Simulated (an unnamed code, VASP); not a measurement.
**Two plane-wave programs on Si2GeO6**

```
Si Ge O
1.0
     4.40243   -2.49928   -0.00030
     4.40243    2.49928   -0.00030
    -0.06324    0.00000    5.57205
Si Ge O
2 1 6
Direct
  0.99836 0.46655 0.16298
  0.53345 0.00164 0.83702
  0.47035 0.52965 0.50000
  0.27747 0.14874 0.05002
  0.60503 0.25884 0.73267
  0.11874 0.59581 0.38276
  0.40419 0.88126 0.61724
  0.85126 0.72253 0.94998
  0.74116 0.39497 0.26733
```

Alike in both runs: task single point; functional r2SCAN; k mesh 6 × 6 × 4; occupations gaussian, width 0.02 eV; no spin polarisation.

```csv
,VASP,unnamed code
version,VASP 6.6.1,unnamed code
potentials or method,"VASP PAW PBE potentials, release 64 (Si, Ge_d, O)","scalar-relativistic, plane waves, PAW"
plane-wave cutoff (eV),520,500
valence electrons in the cell,58,58
```

VASP gave:

```
gap on the k mesh at the Fermi level (eV)                     : 5.20
least direct gap on the mesh (eV)                             : 5.38
pressure (GPa)                                                : -5.3
traceless stress, the component that is largest in VASP (GPa) : 0.10
rms of the force components (eV/Å)                            : 0.152
```

Problem. What did the unnamed code give for the same quantities?

Solution. gap on the k mesh at the Fermi level (eV): 5.24; least direct gap on the mesh (eV): 5.42; pressure (GPa): -5.7; traceless stress, the component that is largest in VASP (GPa): 0.09; rms of the force components (eV/Å): 0.166.

VASP's potentials were made for PBE, not for r2SCAN. Atom by atom the forces differ by 0.025 eV/Å (rms over components). With one functional, cell and mesh, what is left measures potentials, basis and numerics.

Time and hardware:

- unnamed code: 195 s of wall time on 1 thread of an Intel Xeon 6975P-C (Granite Rapids), started by `dft run input.yaml --threads 1 --pin off --max-ram 2560MiB --backend cpu --events-out ev --progress --plain --runs-dir out`.

Each run was timed once on a host shared with other jobs, which can slow it. A time includes anything else that the run computed. The unnamed code was a development build. These times show the scale of the cost.
